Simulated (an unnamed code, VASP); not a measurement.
# One calculation of Y5Ti, two programs

INCAR

```
SYSTEM = Y5Ti
ALGO = Normal
EDIFF = 1E-7
EDIFFG = -0.04
ENCUT = 500
GGA = PE
GGA_COMPAT = .FALSE.
IBRION = 2
ISIF = 3
ISMEAR = 0
LASPH = .TRUE.
LCHARG = .FALSE.
LREAL = .FALSE.
LWAVE = .FALSE.
NELM = 120
NELMIN = 4
NSW = 90
PREC = Accurate
SIGMA = 0.1
```

Contents of KPOINTS:

```
k-points
0
G
  4 4 4
  0 0 0
```

The input POSCAR:

```
Y5Ti
1.0
    0.0000000000      3.9675215700      3.9675215700
    3.9675215700      0.0000000000      3.9675215700
    3.9675215700      3.9675215700      0.0000000000
Y Ti
5 1
Direct
    0.2500000000      0.2500000000      0.2500000000
    0.6237722100      0.1286833600      0.6237722100
    0.6237722100      0.6237722100      0.1286833600
    0.6237722100      0.6237722100      0.6237722100
    0.1286833600      0.6237722100      0.6237722100
    0.0000000000      0.0000000000      0.0000000000
```

Input for the unnamed code:

```yaml
crystal:
  lattice:
    - [0.0, 3.96752157, 3.96752157]
    - [3.96752157, 0.0, 3.96752157]
    - [3.96752157, 3.96752157, 0.0]
  atoms:
    - { symbol: "Y", position: [0.25, 0.25, 0.25] }
    - { symbol: "Y", position: [0.62377221, 0.12868336, 0.62377221] }
    - { symbol: "Y", position: [0.62377221, 0.62377221, 0.12868336] }
    - { symbol: "Y", position: [0.62377221, 0.62377221, 0.62377221] }
    - { symbol: "Y", position: [0.12868336, 0.62377221, 0.62377221] }
    - { symbol: Ti, position: [0.0, 0.0, 0.0] }
basis:
  ecutwfc: 420
kpoints:
  mp_grid: { grid: [4, 4, 4] }
hamiltonian:
  xc: pbe
scf:
  occupations: { method: gaussian, width: 0.1 }
  lower_state_search: "off"
output:
  forces: true
  stress: true
  eigenvalues: true
relax:
  adjacent_minimum: "off"
  f_tol: 0.04
  max_steps: 70
  cell: { stress_tol: 0.4 }
```

Change from the starting cell: species swapped into the TbCu5 type (F-43m, No. 216).

Alike in both runs: task relaxation of cell and atoms; functional PBE; k mesh 4 × 4 × 4; occupations gaussian, width 0.1 eV; no spin polarisation.

```csv
,VASP,unnamed code
version,VASP 6.6.1,unnamed code
potentials or method,"VASP PAW PBE potentials, release 64 (Y_sv, Ti_sv), cutoff 500 eV","scalar-relativistic, plane waves, PAW"
valence electrons in the cell,67,67
```

VASP gave:

```
gap on the k mesh at the Fermi level, each at its own relaxed structure (eV) : none
relaxed volume (Å³/atom)                                                     : 30.94
relaxed cell length with the largest relative difference (Å)                 : 6.403
```

Task: What did the unnamed code give for the same quantities?

Result: gap on the k mesh at the Fermi level, each at its own relaxed structure (eV): none; relaxed volume (Å³/atom): 30.96; relaxed cell length with the largest relative difference (Å): 6.405.

A gap of «none» marks a metal or a gap that the smearing closes.

Noted on VASP's run: the volume moved by over 15 %.

Time and hardware:

- unnamed code: 32 s of wall time on 1 thread of an Intel Xeon Platinum 8259CL (Skylake/Cascade Lake), started by `dft run input.yaml --threads 1 --pin off --max-ram 2560MiB --backend cpu --events-out ev --progress --plain --runs-dir out`.

Each time is that of a single run on a host shared with other jobs, which can slow it. The unnamed code's time covers its whole relaxation, of 8 steps. The unnamed code was a development build.
